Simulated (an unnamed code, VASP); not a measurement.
# ZrS: VASP beside the unnamed code

```
Zr S
1.0
     0.00000    2.61315    2.61315
     2.61315    0.00000    2.61315
     2.61315    2.61315    0.00000
Zr S
1 1
Direct
  0.00000 0.00000 0.00000
  0.50000 0.50000 0.50000
```

Alike in both runs: functional r2SCAN; k mesh 11 × 11 × 11; occupations fermi-dirac, width 0.1 eV; no spin polarisation.

The unnamed code relaxed the structure, and its values are those at the end. VASP's run is a single point on that final structure, the one shown.

```csv
,VASP,unnamed code
version,VASP 6.6.1,unnamed code
potentials or method,"VASP PAW PBE potentials, release 64 (Zr_sv, S), cutoff 520 eV",PAW plane waves
valence electrons in the cell,18,18
```

```tsv
	VASP	unnamed code	unnamed code less VASP
pressure (GPa)	0.0	0.1	+0.07
```

VASP's potentials were made for PBE, not for r2SCAN. The unnamed code's warnings: stress scf threshold loose.

Run times:

- unnamed code: 6.2 s of wall time on 2 threads of an Arm Neoverse V1, started by `dft run input.yaml --threads 2 --pin off --max-ram 5632MiB --backend cpu --events-out ev --progress --plain --runs-dir out`.

Each time is that of a single run on a host shared with other jobs, which can slow it. The unnamed code's time covers its whole relaxation. The unnamed code was a development build. These times show the scale of the cost.
